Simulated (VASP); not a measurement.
Set up this calculation in VASP 6.6.1, as the native input.

```
Task                   : single point
Functional             : LDA
Potentials or basis    : VASP PAW LDA potentials, release 64 (Na_pv)
Cutoff                 : 520 eV
k mesh                 : 11 × 11 × 3
Occupations            : fermi-dirac, width 0.1 eV
Spin                   : no spin polarisation
Dipole correction      : no
Further INCAR settings : ALGO = Normal; EDIFF = 1e-06; NBANDS = 22
```

The structure of Na lies in POSCAR:

```
Na
1.0
    3.7645153812      0.0000000000      0.0000000000
   -1.8822576906      3.2601659530      0.0000000000
    0.0000000000      0.0000000000     12.2203096019
Na
4
Direct
    0.0000000000      0.0000000000      0.0000000000
    0.0000000000      0.0000000000      0.5000000000
    0.3333333333      0.6666666667      0.2500000000
    0.6666666667      0.3333333333      0.7500000000
```

This isn't the form of Na at room conditions, which is bcc.

One way to write it, as run:

INCAR

```
SYSTEM = Na
ALGO = Normal
EDIFF = 1E-6
ENCUT = 520
GGA = CA
ISIF = 2
ISMEAR = -1
LASPH = .TRUE.
LCHARG = .FALSE.
LREAL = .FALSE.
LWAVE = .FALSE.
NBANDS = 22
NELM = 60
PREC = Accurate
SIGMA = 0.1
```

KPOINTS

```
k-points
0
G
  11 11 3
  0 0 0
```

Potentials or basis: VASP PAW LDA potentials, release 64 (Na_pv).

The run is started by

```sh
$ cat potpaw_LDA.64/Na_pv/POTCAR > POTCAR
$ mpirun -np 1 vasp_std > vasp.out
```

It gave:

- Pressure: -0.8 GPa
- Band gap on the k mesh: zero (bands 14 and 15 overlap by 3.38 eV)

It took 99 s on 1 thread of Intel Xeon 8259CL, with other jobs on the host, peak memory 0.24 GiB.
